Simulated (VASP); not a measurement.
Ga2SiS:

```
CELL_PARAMETERS angstrom
3.71000 0.00000 0.00000
0.00000 3.71000 0.00000
0.00000 0.00000 5.25000
ATOMIC_POSITIONS crystal
Ga 0.50000 0.00000 0.76000
Ga 0.00000 0.50000 0.24000
Si 0.00000 0.00000 0.00000
S 0.50000 0.50000 0.50000
```

| Item | Value |
| --- | --- |
| Program | VASP 6.6.1 |
| Task | relaxation of cell and atoms |
| Functional | PBE |
| Potentials or basis | VASP PAW PBE potentials, release 64 (Ga_d, Si, S) |
| Cutoff | 500 eV |
| k mesh | 4 × 4 × 3 |
| Occupations | gaussian, width 0.15 eV |
| Spin | no spin polarisation |

At the start: pressure 20.4 GPa; volume 18.07 Å³/atom.

Q: How do energy, volume and symmetry change on relaxing?

A: Over 8 steps the energy falls by 246.0 meV/atom and the volume is 22.31 Å³/atom (+23.5 %); space group P-4m2 (No. 115, to 0.1 Å) before and after.

The path:
```csv
step,energy change (eV),largest force (eV/Å),pressure (GPa),volume (Å³)
1,0.0000,0.1134,20.36,72.26
2,-0.7724,0.5479,-4.86,99.00
3,-0.9252,0.4858,-0.09,89.47
4,-0.9251,0.4888,-0.32,89.84
5,-0.9590,0.2974,-0.37,89.92
6,-0.9824,0.0998,-0.33,90.02
7,-0.9825,0.0745,-0.34,90.02
8,-0.9842,0.0472,0.15,89.25
```

Final structure:
```cif
data_structure
_symmetry_space_group_name_H-M 'P 1'
_symmetry_Int_Tables_number 1
_cell_length_a 4.0781
_cell_length_b 4.0781
_cell_length_c 5.3662
_cell_angle_alpha 90.000
_cell_angle_beta 90.000
_cell_angle_gamma 90.000
_cell_volume 89.25
loop_
_atom_site_label
_atom_site_type_symbol
_atom_site_fract_x
_atom_site_fract_y
_atom_site_fract_z
_atom_site_occupancy
Ga1 Ga 0.50000 0.00000 0.77097 1
Ga2 Ga 0.00000 0.50000 0.22903 1
Si1 Si 0.00000 0.00000 0.00000 1
S1 S 0.50000 0.50000 0.50000 1
```

Caveat: the k points lie up to 0.39 Å⁻¹ apart in the final cell; the volume moved by over 15 % at a fixed basis, so the end points are rough; the relaxation stopped at a loose force limit of 0.08 eV/Å, so its end isn't a converged minimum.

Timing: the PBE cell relaxation behind this (4 atoms in its input) needed 3.7 min of wall time on one MPI rank of Intel Xeon 8259CL. The command was `mpirun -np 1 vasp_std > vasp.out`. The host was shared with other jobs, which can slow a run.
